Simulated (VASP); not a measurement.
Input of a VASP 6.6.1 run:

File INCAR:

```
PREC = Accurate
ENCUT = 600
EDIFF = 1E-6
ISMEAR = -1
SIGMA = 0.03
LREAL = F
LASPH = T
NELM = 120
ALGO = Normal
ISIF = 2
LWAVE = F
LCHARG = F
GGA = PE
NBANDS = 15
GGA_COMPAT = F
```

File KPOINTS:

```
regular mesh
0
Gamma
  13 13 13
```

The input POSCAR:

```
SrO
1.0
    0.0000000000      2.5974064114      2.5974064114
    2.5974064114      0.0000000000      2.5974064114
    2.5974064114      2.5974064114      0.0000000000
Sr O
1 1
Direct
    0.0000000000      0.0000000000      0.0000000000
    0.5000000000      0.5000000000      0.5000000000
```

Potentials or basis: VASP PAW PBE potentials, release 64 (Sr_sv, O).

Launch:

```console
$ cat potpaw_PBE.64/Sr_sv/POTCAR potpaw_PBE.64/O/POTCAR > POTCAR
$ mpirun -np 1 vasp_std > vasp.out
```

Problem. Predict the band gap on the k mesh.

Solution. 3.31 eV (least direct gap 3.42 eV).

Problem. What does it give for the pressure?

Solution. 0.4 GPa.

Caveat: an odd mesh through Γ misses points on the zone boundary, where band edges can lie.

Run time: the PBE single point behind this (2 atoms in its input) took 44 s on one MPI rank of Intel Xeon Platinum 8375C (Ice Lake). The host was shared with other jobs.
